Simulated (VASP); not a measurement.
# CdF2: single point with PBEsol

The system is CdF2.

```
CELL_PARAMETERS angstrom
0.00000 2.62424 2.62424
2.62424 0.00000 2.62424
2.62424 2.62424 0.00000
ATOMIC_POSITIONS crystal
Cd 0.00000 0.00000 0.00000
F 0.75000 0.75000 0.75000
F 0.25000 0.25000 0.25000
```

```
Program             : VASP 6.6.1
Task                : single point
Functional          : PBEsol
Potentials or basis : VASP PAW PBE potentials, release 64 (Cd, F)
Cutoff              : 520 eV
k mesh              : 9 × 9 × 9
Occupations         : fermi-dirac, width 0.05 eV
Spin                : no spin polarisation
```

```
Pressure               : 11.2 GPa
Band gap on the k mesh : 3.20 eV (least direct gap 3.55 eV)
```

Levels at points of the mesh, in eV from the valence-band top:
```tsv
k point	band 10	band 11	band 12	band 13	band 14	band 15	band 16	band 17
(0.00, 0.00, 0.00)	-1.19	-0.35	-0.35	-0.35	3.20	12.87	12.87	12.87
```

Run time: 18 s on 1 thread of Intel(R) Xeon(R) Platinum 8488C (Sapphire Rapids), with other jobs on the host, peak memory 0.16 GiB.

Caveat: the cell stands under pressure; the PAW data sets were made with another functional, which shifts forces and pressure a little; an odd mesh through Γ misses points on the zone boundary, where band edges can lie.
